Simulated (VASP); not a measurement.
Here is a VASP 6.6.1 calculation.

INCAR

```
SYSTEM = ZnCu
  PREC = Accurate
  ENCUT = 520
  EDIFF = 1E-8
  ISMEAR = -1
  SIGMA = 0.08
  LREAL = .FALSE.
  LASPH = .TRUE.
  NELM = 60
  ALGO = Normal
  ISIF = 2
  LWAVE = .FALSE.
  LCHARG = .FALSE.
  GGA = PE
  LEFG = .TRUE.
  NBANDS = 18
```

The input KPOINTS:

```
Automatic mesh
0
G
  14 14 14
  0 0 0
```

File POSCAR:

```
ZnCu
1.0
    2.8853925032      0.0000000000      0.0000000000
    0.0000000000      2.8853925032      0.0000000000
    0.0000000000      0.0000000000      2.8853925032
Zn Cu
1 1
Direct
    0.5000000000      0.5000000000      0.5000000000
    0.0000000000      0.0000000000      0.0000000000
```

Potentials or basis: VASP PAW PBE potentials, release 64 (Zn, Cu).

Run with:

```console
$ cat potpaw_PBE.64/Zn/POTCAR potpaw_PBE.64/Cu/POTCAR > POTCAR
$ mpirun -np 1 vasp_std > vasp.out
```

(1) Predict the pressure.

(2) Predict the band gap on the k mesh.

Results:

(1) 11.9 GPa.

(2) zero (an odd number of electrons rules out a gap without spin polarisation).

Caveat: the cell stands under pressure.

Run time: the VASP run behind this (2 atoms in its input) took 38 s of wall time on one MPI rank of AMD EPYC 7R13 (Zen 3). The host was shared with other jobs.
